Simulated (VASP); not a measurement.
Write the native input for VASP 6.6.1 that does the following.

* Task: single point
* Functional: PBE
* Potentials or basis: VASP PAW PBE potentials, release 64 (Co)
* Cutoff: 520 eV
* k mesh: 16 × 16 × 16
* Occupations: fermi-dirac, width 0.1 eV
* Spin: no spin polarisation
* Dipole correction: no
* Further INCAR settings: ALGO = Normal; EDIFF = 1e-06; NBANDS = 10

The structure of Co lies in POSCAR:

```
Co
1.0
   -1.3829513651      1.3829513651      1.3829513651
    1.3829513651     -1.3829513651      1.3829513651
    1.3829513651      1.3829513651     -1.3829513651
Co
1
Direct
    0.0000000000      0.0000000000      0.0000000000
```

The input as run:

INCAR

```
SYSTEM = Co
ALGO = Normal ; EDIFF = 1E-6
ENCUT = 520 ; GGA = PE
ISIF = 2 ; ISMEAR = -1
LASPH = .TRUE. ; LCHARG = .FALSE.
LREAL = .FALSE. ; LWAVE = .FALSE.
NBANDS = 10 ; NELM = 100
PREC = Accurate ; SIGMA = 0.1
```

KPOINTS

```
k-points
0
G
  16 16 16
  0 0 0
```

Potentials or basis: VASP PAW PBE potentials, release 64 (Co).

Launch:

```sh
$ cat potpaw_PBE.64/Co/POTCAR > POTCAR
$ mpirun -np 1 vasp_std > vasp.out
```

It gave:

```
Pressure : -0.7 GPa
```

Caveat: the run has no spin polarisation.

It took 11 s on 1 thread of Intel Xeon 6975P-C, on a shared host, peak memory 0.13 GiB.
